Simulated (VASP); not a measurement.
A run of VASP 6.6.1 is set up as follows.

INCAR

```
SYSTEM = TaH
ALGO = Normal
EDIFF = 1E-6
ENCUT = 520
GGA = PE
ISIF = 2
ISMEAR = 0
LASPH = .TRUE.
LCHARG = .TRUE.
LELF = .TRUE.
LREAL = .FALSE.
LVHAR = .TRUE.
LWAVE = .FALSE.
NBANDS = 20
NELM = 100
PREC = Accurate
SIGMA = 0.1
```

File KPOINTS:

```
k-points
0
G
  14 14 8
  0 0 0
```

Contents of POSCAR:

```
TaH
1.0
    1.8552089604     -2.4883483658      0.0000000000
    1.8552089604      2.4883483658      0.0000000000
    0.0000000000      0.0000000000      4.9579984820
Ta H
2 2
Direct
    0.7500000000      0.2500000000      0.2246836102
    0.2500000000      0.7500000000      0.7753163898
    0.2500000000      0.2500000000      0.0000000000
    0.7500000000      0.7500000000      0.0000000000
```

Potentials or basis: VASP PAW PBE potentials, release 64 (Ta_pv, H).

The run is started by

```console
$ cat potpaw_PBE.64/Ta_pv/POTCAR potpaw_PBE.64/H/POTCAR > POTCAR
$ mpirun -np 1 vasp_std > vasp.out
```

**Question.** Estimate the pressure.

**Answer.** -5.8 GPa.

**Question.** What does it give for the largest force?

**Answer.** 3.776 eV/Å.

**Question.** Estimate the band gap on the k mesh.

**Answer.** Zero (bands 12 and 13 overlap by 2.62 eV).

Stress tensor (GPa, compression positive):
```
-7.07  0.00  0.00
 0.00 -2.42  0.00
 0.00  0.00 -7.87
```

Caveat: the cell differs from its parent crystal (Nb replaced by Ta, lengths x 1.018, strained); the stress differs along the axes, from -8 to -2 GPa; spin-orbit coupling is left out, which moves the levels of the heavy elements; forces of over 1 eV/Å act on the atoms, so gaps and moduli don't describe the material at rest.

The PBE single point behind this (4 atoms in its input) took 1.8 min of wall time on one MPI rank of Intel Xeon Platinum 8488C (Sapphire Rapids). The host was shared with other jobs.
